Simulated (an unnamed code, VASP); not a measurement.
# One calculation of Sr, two programs

File INCAR:

```
ALGO = Fast
EDIFF = 1E-6
ENCUT = 520
ISIF = 2
ISMEAR = 0
LASPH = T
LCHARG = F
LREAL = F
LWAVE = F
NBANDS = 11
NELM = 100
PREC = Accurate
SIGMA = 0.15
```

The input KPOINTS:

```
k-points
0
Gamma
  14 14 14
```

Contents of POSCAR:

```
Sr
1.0
   -2.4250000000      2.4250000000      2.4977500000
    2.4250000000     -2.4250000000      2.4977500000
    2.4250000000      2.4250000000     -2.4977500000
Sr
1
Direct
    0.0000000000      0.0000000000      0.0000000000
```

Input for the unnamed code:

```yaml
crystal:
  lattice:
    - [-2.425, 2.425, 2.49775]
    - [2.425, -2.425, 2.49775]
    - [2.425, 2.425, -2.49775]
  atoms:
    - { symbol: Sr, position: [0.0, 0.0, 0.0] }
basis:
  ecutwfc: 420
kpoints:
  mp_grid: { grid: [14, 14, 14] }
hamiltonian:
  xc: lda
scf:
  occupations: { method: gaussian, width: 0.15 }
output:
  forces: true
  stress: true
  eigenvalues: true
```

Change from the starting cell: strain +0.000 along x and y, +0.030 along z, atoms carried along.

Alike in both runs: task single point; functional LDA; k mesh 14 × 14 × 14; occupations gaussian, width 0.15 eV; no spin polarisation.

|  | VASP | unnamed code |
| --- | --- | --- |
| version | VASP 6.6.1 | unnamed code |
| potentials or method | VASP PAW LDA potentials, release 64 (Sr_sv) | scalar-relativistic, plane waves, PAW |
| plane-wave cutoff (eV) | 520 | 420 |
| valence electrons in the cell | 10 | 10 |

```tsv
	VASP	unnamed code	unnamed code less VASP
gap on the k mesh at the Fermi level (eV)	none	none	-
pressure (GPa)	-2.0	-2.0	+0.01
```

LDA's correlation is that of Perdew and Zunger in VASP and of Perdew and Wang (1992) in the unnamed code. A gap of «none» marks a metal or a gap that the smearing closes.
